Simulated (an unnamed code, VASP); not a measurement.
# AsH3 in VASP and in the unnamed code

The input INCAR:

```
ALGO = Normal
EDIFF = 1E-6
ENCUT = 400
GGA_COMPAT = F
ISIF = 2
ISMEAR = 0
LASPH = T
LCHARG = F
LREAL = F
LWAVE = F
NBANDS = 17
NELM = 120
NELMDL = -8
PREC = Accurate
SIGMA = 0.005
```

The input KPOINTS:

```
k-points
0
Gamma
  1 1 1
```

File POSCAR:

```
AsH3
1.0
   12.5572003111      0.0000000000      0.0000000000
    0.0000000000     13.0572003111      0.0000000000
    0.0000000000      0.0000000000     13.5572003111
As H
1 3
Direct
    0.5262628400      0.5096004700      0.4578352900
    0.5290580700      0.4128441100      0.5217632200
    0.5511202500      0.5766399000      0.5477206000
    0.4063777000      0.5214262000      0.4756737900
```

Input for the unnamed code:

```yaml
crystal:
  lattice:
    - [12.5572003111, 0.0, 0.0]
    - [0.0, 13.0572003111, 0.0]
    - [0.0, 0.0, 13.5572003111]
  atoms:
    - { symbol: As, position: [0.52626284, 0.50960047, 0.45783529] }
    - { symbol: H, position: [0.52905807, 0.41284411, 0.52176322] }
    - { symbol: H, position: [0.55112025, 0.5766399, 0.5477206] }
    - { symbol: H, position: [0.4063777, 0.5214262, 0.47567379] }
hamiltonian:
  xc: lda
kpoints:
  mp_grid: { grid: [1, 1, 1] }
scf:
  occupations: { method: gaussian, width: 0.005 }
  max_iter: 140
  lower_state_search: "off"
output:
  forces: true
```

Alike in both runs: task single point; functional LDA; k mesh 1 × 1 × 1; occupations gaussian, width 0.005 eV; no spin polarisation.

```csv
,VASP,unnamed code
version,VASP 6.6.1,unnamed code
potentials or method,"VASP PAW LDA potentials, release 64 (As_d, H)","scalar-relativistic, plane waves, PAW"
plane-wave cutoff (eV),400,420
valence electrons in the cell,18,18
```

The unnamed code gave:

```
rms of the force components (eV/Å) : 0.071
```

Q: What did VASP give for the same quantities?

A: rms of the force components (eV/Å): 0.048.

LDA's correlation is that of Perdew and Zunger in VASP and of Perdew and Wang (1992) in the unnamed code. Atom by atom the forces differ by 0.025 eV/Å (rms over components).

Time and hardware:

- unnamed code: 13 s of wall time on 1 NVIDIA H100 GPU, with 2 threads of an AMD EPYC 7R13 (Zen 3).

Each run was timed once on a shared host, so it is rough. A time includes anything else that the run computed. The unnamed code was a development build.
